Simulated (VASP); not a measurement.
# GaAs (F-43m) in VASP: single point with HSE06

Aim: the single point of GaAs with HSE06.

Program: VASP 6.6.1. These are calculated values, not measurements. Logs are shortened: lines on timing, memory, paths and dates and some standing lists are left out, and cuts for length are marked.

### 1 The cell of the first run

It takes space group F-43m (No. 216, cubic). The conventional cell has a = 5.653 Å, b = 5.653 Å, c = 5.653 Å, α = 90.00°, β = 90.00°, γ = 90.00°. Within 3.2 Å of Ga (site symmetry -43m) lie 4 As at 2.45 Å. Within 3.2 Å of As (site symmetry -43m) lie 4 Ga at 2.45 Å.

### 2 Single point, HSE06

Contents of POSCAR:

```
GaAs
1.0
    0.0000000000      2.8265000000      2.8265000000
    2.8265000000      0.0000000000      2.8265000000
    2.8265000000      2.8265000000      0.0000000000
Ga As
1 1
Direct
    0.0000000000      0.0000000000      0.0000000000
    0.2500000000      0.2500000000      0.2500000000
```

Contents of INCAR.step1:

```
PREC = Accurate
ENCUT = 520
EDIFF = 1E-5
ISMEAR = 0
SIGMA = 0.03
LREAL = F
LASPH = T
NELM = 60
ALGO = Normal
ISIF = 2
LWAVE = T
LCHARG = F
GGA = PE
NBANDS = 16
KPAR = 4
```

Contents of INCAR.step2:

```
PREC = Accurate
ENCUT = 520
EDIFF = 1E-6
ISMEAR = 0
SIGMA = 0.03
LREAL = F
LASPH = T
NELM = 60
ALGO = Normal
ISIF = 2
LWAVE = F
LCHARG = F
GGA = PE
LHFCALC = T
HFSCREEN = 0.2079
PRECFOCK = Normal
ISTART = 1
NBANDS = 16
KPAR = 4
```

Contents of KPOINTS:

```
regular mesh
0
Gamma
  8 8 8
```

Potentials or basis: VASP PAW PBE potentials, release 64 (Ga_d, As).

On the command line:

```console
> cat potpaw_PBE.64/Ga_d/POTCAR potpaw_PBE.64/As/POTCAR > POTCAR
> cp INCAR.step1 INCAR
> mpirun -np 4 vasp_std > vasp.out
> cp INCAR.step2 INCAR
> mpirun -np 4 vasp_std > vasp.out
```

OUTCAR:

```text
PREC = Accurate
   ENCUT = 520
   EDIFF = 1E-6
   ISMEAR = 0
   LREAL = F
   LASPH = T
   NELM = 60
   ISIF = 2
   GGA = PE
   LHFCALC = T
   HFSCREEN = 0.2079
   PRECFOCK = Normal
   ISTART = 1

 ion  position               nearest neighbor table
   1  0.000  0.000  0.000-   2 2.45   2 2.45   2 2.45   2 2.45
   2  0.250  0.250  0.250-   1 2.45   1 2.45   1 2.45   1 2.45

  LATTYP: Found a face centered cubic cell.
 ALAT       =     5.6530000000

  Lattice vectors:

 A1 = (   0.0000000000,   2.8265000000,   2.8265000000)
 A2 = (   2.8265000000,   0.0000000000,   2.8265000000)
 A3 = (   2.8265000000,   2.8265000000,   0.0000000000)

Analysis of symmetry for initial positions (statically):
=====================================================================
 Subroutine PRICEL returns:
 Original cell was already a primitive cell.

 Routine SETGRP: Setting up the symmetry group for a
 face centered cubic supercell.

 Subroutine GETGRP returns: Found 24 space group operations
 (whereof 24 operations were pure point group operations)
 out of a pool of 48 trial point group operations.

The static configuration has the point symmetry T_d .

Analysis of symmetry for dynamics (positions and initial velocities):
=====================================================================
 Subroutine PRICEL returns:
 Original cell was already a primitive cell.

 Routine SETGRP: Setting up the symmetry group for a
 face centered cubic supercell.

 Subroutine GETGRP returns: Found 24 space group operations
 (whereof 24 operations were pure point group operations)
 out of a pool of 48 trial point group operations.

The dynamic configuration has the point symmetry T_d .

 Subroutine INISYM returns: Found 24 space group operations
 (whereof 24 operations are pure point group operations),
 and found     1 'primitive' translations

----------------------------------------------------------------------------------------

                                     Primitive cell

  volume of cell :      45.1624

  direct lattice vectors                    reciprocal lattice vectors
     0.000000000  2.826500000  2.826500000    -0.176897223  0.176897223  0.176897223
     2.826500000  0.000000000  2.826500000     0.176897223 -0.176897223  0.176897223
     2.826500000  2.826500000  0.000000000     0.176897223  0.176897223 -0.176897223

  length of vectors
     3.997274634  3.997274634  3.997274634     0.306394977  0.306394977  0.306394977

  position of ions in fractional coordinates (direct lattice)
     0.000000000  0.000000000  0.000000000
     0.250000000  0.250000000  0.250000000

  ion indices of the primitive-cell ions
   primitive index   ion index
                 1           1
                 2           2

----------------------------------------------------------------------------------------

 KPOINTS: regular mesh

Automatic generation of k-mesh.
 Grid dimensions read from file:
 generate k-points for:    8    8    8

 Generating k-lattice:

  Cartesian coordinates                     Fractional coordinates (reciprocal lattice)
    -0.022112153  0.022112153  0.022112153     0.125000000  0.000000000  0.000000000
     0.022112153 -0.022112153  0.022112153     0.000000000  0.125000000  0.000000000
     0.022112153  0.022112153 -0.022112153     0.000000000  0.000000000  0.125000000

  Length of vectors
     0.038299372  0.038299372  0.038299372

  Shift w.r.t. Gamma in fractional coordinates (k-lattice)
     0.000000000  0.000000000  0.000000000

 Subroutine IBZKPT returns following result:
 ===========================================

 Found     29 irreducible k-points:

 Following reciprocal coordinates:
            Coordinates               Weight
  0.000000  0.000000  0.000000      1.000000
  0.125000  0.000000  0.000000      8.000000
  0.250000  0.000000  0.000000      8.000000
  0.375000  0.000000  0.000000      8.000000
  0.500000  0.000000  0.000000      4.000000
  0.125000  0.125000  0.000000      6.000000
[... 16 lines left out ...]
  0.500000  0.250000  0.125000     48.000000
 -0.375000  0.250000  0.125000     24.000000
 [... further k-points ...]
   k-points           NKPTS =     29   k-points in BZ     NKDIM =    512   number of bands    NBANDS=     16
   number of dos      NEDOS =    301   number of ions     NIONS =      2
   total plane-waves  NPLWV =  27000
   dimension x,y,z NGX =    30 NGY =   30 NGZ =   30
   dimension x,y,z NGXF=    60 NGYF=   60 NGZF=   60
   ions per type =               1   1
   NGX,Y,Z   is equivalent  to a cutoff of  12.48, 12.48, 12.48 a.u.
   NGXF,Y,Z  is equivalent  to a cutoff of  24.95, 24.95, 24.95 a.u.
 SYSTEM =  unknown system
   PREC   = accura    normal or accurate (medium, high low for compatibility)
   ISTART =      1    job   : 0-new  1-cont  2-samecut
   ICHARG =      0    charge: 1-file 2-atom 10-const
   ISPIN  =      1    spin polarized calculation?
   LNONCOLLINEAR =      F non collinear calculations
   LSORBIT =      F    spin-orbit coupling
   LASPH  =      T    aspherical Exc in radial PAW
   ENCUT  =  520.0 eV  38.22 Ry    6.18 a.u.   7.43  7.43  7.43*2*pi/ulx,y,z
   NELM   =     60;   NELMIN=  2; NELMDL=  0     # of ELM steps
   EDIFF  = 0.1E-05   stopping-criterion for ELM
   LREAL  =      F    real-space projection
   EDIFFG = 0.1E-04   stopping-criterion for IOM
   NSW    =      0    number of steps for IOM
   IBRION =     -1    ionic relax: 0-MD 1-quasi-New 2-CG
   NFREE  =      0    steps in history (QN), initial steepest desc. (CG)
   ISIF   =      2    stress and relaxation
   ISYM   =      3    0-nonsym 1-usesym 2-fastsym
   POTIM  = 0.5000    time-step for ionic-motion
   TEBEG  =    0.0;   TEEND  =   0.0 temperature during run
   PSTRESS=    0.0 pullay stress
   NELECT =      18.0000    total number of electrons
   NUPDOWN=      -1.0000    fix difference up-down
   EMIN   =  10.00;   EMAX   =-10.00  energy-range for DOS
   EFERMI =   0.00;   METHOD = LEGACY
   ISMEAR =     0;   SIGMA  =   0.03  broadening in eV -4-tet -1-fermi 0-gaus
   EFERMI_NEDOS =   21; number of points for ismear=-14 and -15
   IALGO  =     38    algorithm
   IMIX   =      1    mixing-type and parameters
     AMIX     =   0.40;   BMIX     =  1.00
     AMIX_MAG =   1.60;   BMIX_MAG =  1.00
  volume/ion in A,a.u.               =      22.58       152.39
  Fermi-wavevector in a.u.,A,eV,Ry     =   1.204777  2.276698 19.748689  1.451488
  Thomas-Fermi vector in A             =   2.340492
   LORBIT       =      0    0 simple, 1 ext, 2 COOP (PROOUT), +10 PAW based schemes
   GGA     = PE    functional components
   LHFCALC =     T    Hartree Fock is set to
   PRECFOCK=normal    Normal, Fast or Accurate (Low or Medium for compatibility)
   ENCUT4O =  -1.0   cutoff for four orbital integrals eV
   NKREDX  =     1    reduce k-point grid by
   NKREDY  =     1    reduce k-point grid by
   NKREDZ  =     1    reduce k-point grid by
   AEXX    =    0.2500 exact exchange contribution
   HFSCREEN=    0.2079 screening length (either q_TF or 0.3 A-1)
   HFSCREENC=   0.2079 screening length for correlation (either q_TF or 0.3 A-1)
   ENCUTFOCK=  -1.0 apply spherical cutoff to Coloumb kernel
   IVDW    =     0    specifies the selected vdW correction
   LEPSILON=     F    determine dielectric tensor
   LRPA    =     F    only Hartree local field effects (RPA)
 non-spin polarized calculation
 Gauss-broadening in eV      SIGMA  =   0.03
  energy-cutoff  :      520.00
  volume of cell :       45.16
 maximum number of plane-waves:      1243
 NGX is ok and might be reduce to    30

 number of electron      17.9999995 magnetization

 Free energy of the ion-electron system (eV)
  ---------------------------------------------------
  ext. energy  EPLUGINS =         0.00000000
  ---------------------------------------------------
  free energy    TOTEN  =        -9.86156537 eV

  energy without entropy =       -9.86156537  energy(sigma->0) =       -9.86156537

 E-fermi :   3.6981     XC(G=0):  -7.9706

 val. band max:        3.5105059423   @ k =   0.0000   0.0000   0.0000
 cond. band min:       4.9189527374   @ k =   0.0000   0.0000   0.0000
 fundamental gap:      1.4084467951
 Fermi energy:         3.6981328849

 k-point     1 :       0.0000    0.0000    0.0000
  band No.  band energies     occupation
      1     -13.8562      2.00000
      2     -13.8562      2.00000
      3     -13.8562      2.00000
      4     -13.7752      2.00000
      5     -13.7752      2.00000
      6     -10.4592      2.00000
[... 8 lines left out ...]
     15      14.6031      0.00000
     16      14.6031      0.00000

 k-point     2 :       0.1250    0.0000    0.0000
  band No.  band energies     occupation
      1     -13.8644      2.00000
      2     -13.8530      2.00000
      3     -13.8530      2.00000
      4     -13.7754      2.00000
      5     -13.7754      2.00000
      6     -10.2634      2.00000
[... 8 lines left out ...]
     15      13.6977      0.00000
     16      13.6977      0.00000

 k-point     3 :       0.2500    0.0000    0.0000
  band No.  band energies     occupation
      1     -13.8837      2.00000
      2     -13.8459      2.00000
      3     -13.8459      2.00000
      4     -13.7752      2.00000
      5     -13.7752      2.00000
      6      -9.7116      2.00000
[... 8 lines left out ...]
     15      13.4570      0.00000
     16      13.4570      0.00000

 k-point     4 :       0.3750    0.0000    0.0000
  band No.  band energies     occupation
      1     -13.9022      2.00000
      2     -13.8399      2.00000
      3     -13.8399      2.00000
      4     -13.7738      2.00000
      5     -13.7737      2.00000
      6      -8.9659      2.00000
[... 8 lines left out ...]
     15      14.7271      0.00000
     16      14.7271      0.00000
[... 324 lines left out ...]
 k-point    22 :       0.3750    0.2500    0.1250
  band No.  band energies     occupation
      1     -13.9013      2.00000
      2     -13.8375      2.00000
      3     -13.8349      2.00000
      4     -13.7822      2.00000
      5     -13.7710      2.00000
      6      -9.2415      2.00000
[... 8 lines left out ...]
     15      15.5250      0.00000
     16      16.0930      0.00000

 k-point    23 :       0.5000    0.2500    0.1250
  band No.  band energies     occupation
      1     -13.9130      2.00000
      2     -13.8339      2.00000
      3     -13.8287      2.00000
      4     -13.7814      2.00000
      5     -13.7715      2.00000
      6      -8.5484      2.00000
[... 8 lines left out ...]
     15      15.4743      0.00000
     16      16.8566      0.00000

 k-point    24 :      -0.3750    0.2500    0.1250
  band No.  band energies     occupation
      1     -13.9175      2.00000
      2     -13.8331      2.00000
      3     -13.8264      2.00000
      4     -13.7796      2.00000
      5     -13.7726      2.00000
      6      -8.1607      2.00000
[... 8 lines left out ...]
     15      16.1248      0.00000
     16      16.8362      0.00000

 [... further k-points ...]

------------------------ aborting loop because EDIFF is reached ----------------------------------------

  FORCE on cell =-STRESS in cart. coord.  units (eV):
  Direction    XX          YY          ZZ          XY          YZ          ZX
  --------------------------------------------------------------------------------------
  -------------------------------------------------------------------------------------
  Total        0.2862461      0.2862461      0.2862461      0.0000000     -0.0000000      0.0000000
  in kB       10.1548437     10.1548437     10.1548437      0.0000000     -0.0000000      0.0000000
  external PRESSURE =      10.1548437 kB  Pullay stress =       0.0000000 kB

 VOLUME and BASIS-vectors are now :
 -----------------------------------------------------------------------------
  energy-cutoff  :      520.00
  volume of cell :       45.16
      direct lattice vectors                 reciprocal lattice vectors
     0.000000000  2.826500000  2.826500000    -0.176897223  0.176897223  0.176897223
     2.826500000  0.000000000  2.826500000     0.176897223 -0.176897223  0.176897223
     2.826500000  2.826500000  0.000000000     0.176897223  0.176897223 -0.176897223

 POSITION                                       TOTAL-FORCE (eV/Angst)
 -----------------------------------------------------------------------------------
      0.00000      0.00000      0.00000         0.000000      0.000000      0.000000
      1.41325      1.41325      1.41325        -0.000000     -0.000000     -0.000000
 -----------------------------------------------------------------------------------
    total drift:                               -0.000024     -0.000022     -0.000017

  FREE ENERGIE OF THE ION-ELECTRON SYSTEM (eV)
  ---------------------------------------------------
  free  energy   TOTEN  =        -9.8615653670 eV

  energy  without entropy=       -9.8615653670  energy(sigma->0) =       -9.86156537
```

Run time: 77 min. Hardware: 4 MPI ranks of Intel Xeon Platinum 8259CL at 2.50GHz (Skylake/Cascade Lake), shared host; peak memory 0.32 GiB.

Results:

```
Free energy            : -9.8616 eV
Pressure               : 1.0 GPa
Band gap on the k mesh : 1.41 eV
```

Levels at points of the mesh, in eV from the valence-band top:
```tsv
k point	band 5	band 6	band 7	band 8	band 9	band 10	band 11	band 12	band 13	band 14
(0.00, 0.00, 0.00)	-17.29	-13.97	0.00	0.00	0.00	1.41	4.54	4.54	4.54	8.57
(0.50, 0.00, 0.00)	-17.28	-12.05	-7.21	-1.23	-1.23	1.76	5.46	5.46	8.65	11.58
(0.50, 0.50, 0.00)	-17.27	-11.23	-7.38	-2.90	-2.90	2.07	2.33	11.52	11.52	12.24
```

Caveat: the PAW data sets were made with another functional, which shifts forces and pressure a little. A k mesh can miss the band edges.
